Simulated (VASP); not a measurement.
**HfB: single point with PBEsol**

The system is HfB.

```xyz
2
Lattice="0.0462 2.3100 2.3100 2.3100 0.0462 2.3100 2.3562 2.3562 0.0000" Properties=species:S:1:pos:R:3 pbc="T T T"
Hf    2.3562    2.3562    2.3100
B     0.0000    0.0000    0.0000
```

```
Program                : VASP 6.6.1
Task                   : single point
Functional             : PBEsol
Potentials or basis    : VASP PAW PBE potentials, release 64 (Hf_pv, B)
Cutoff                 : 500 eV
k mesh                 : 10 × 10 × 10
Occupations            : fermi-dirac, width 0.05 eV
Spin                   : no spin polarisation
Dipole correction      : no
Further INCAR settings : ALGO = Normal; EDIFF = 1e-06; NBANDS = 14
```

* Pressure: 24.5 GPa
* Band gap on the k mesh: zero (an odd number of electrons rules out a gap without spin polarisation)

Stress tensor (GPa, compression positive):
```
24.64 -1.78  0.00
-1.78 24.64  0.00
 0.00  0.00 24.28
```

Levels at points of the mesh, in eV from the Fermi level:
```tsv
k point	band 3	band 4	band 5	band 6	band 7	band 8	band 9	band 10	band 11	band 12
(0.00, 0.00, 0.00)	-28.20	-9.56	1.86	2.13	2.48	3.85	3.99	4.18	4.22	4.23
(0.50, 0.00, 0.00)	-28.32	-5.01	-3.86	-1.65	-1.33	6.40	6.69	7.83	8.34	13.61
(0.50, 0.50, 0.00)	-28.45	-6.70	-1.14	-0.88	2.16	2.67	6.26	7.90	7.90	9.38
(0.00, 0.00, 0.50)	-28.28	-5.06	-4.11	-1.40	-1.06	6.10	6.65	7.56	8.62	13.83
(0.50, 0.00, 0.50)	-28.50	-6.69	-1.14	-0.89	2.41	2.41	6.21	7.81	7.88	9.52
```

Wall time 63 s on 1 thread of Intel(R) Xeon(R) Processor (Emerald Rapids), on a shared host, peak memory 0.18 GiB.

Caveat: the cell stands under pressure; the PAW data sets were made with another functional, which shifts forces and pressure a little; spin-orbit coupling is left out, which moves the levels of the heavy elements; an odd number of electrons without spin polarisation forces a metal; a magnetic or distorted state may lie lower.
